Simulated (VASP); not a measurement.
Input of a VASP 6.6.1 run:

Contents of INCAR:

```
ALGO = Normal
DIPOL = 0.5 0.5 0.500
EDIFF = 1E-6
ENCUT = 520
GGA = PE
GGA_COMPAT = F
IDIPOL = 3
ISIF = 2
ISMEAR = 0
LASPH = T
LCHARG = F
LDIPOL = T
LREAL = F
LWAVE = F
NBANDS = 11
NELM = 120
NELMDL = -8
PREC = Accurate
SIGMA = 0.1
```

File KPOINTS:

```
k-points
0
Gamma
  21 21 1
```

Contents of POSCAR:

```
C
1.0
    2.3470000000      0.0000000000      0.0000000000
   -1.1735000000      2.0325616227      0.0000000000
    0.0000000000      0.0000000000     28.0000000000
C
2
Direct
    0.3333333333      0.6666666667      0.5101964286
    0.6666666667      0.3333333333      0.4898035714
```

Potentials or basis: VASP PAW PBE potentials, release 64 (C).

The run is started by

```bash
$ cat potpaw_PBE.64/C/POTCAR > POTCAR
$ mpirun -np 1 vasp_std > vasp.out
```

Problem. What does it give for the band gap on the k mesh?

Solution. Zero (bands 4 and 5 overlap by 0.43 eV).

Problem. Predict the largest force.

Solution. 9.985 eV/Å.

Forces on the atoms (eV/Å):
```
C    0.000  0.000 -9.985
C    0.000  0.000  9.985
```

The PBE single point behind this (2 atoms in its input) took 1.7 min of wall time on one MPI rank of Intel Xeon 8481C. The host was shared with other jobs, which can slow a run.
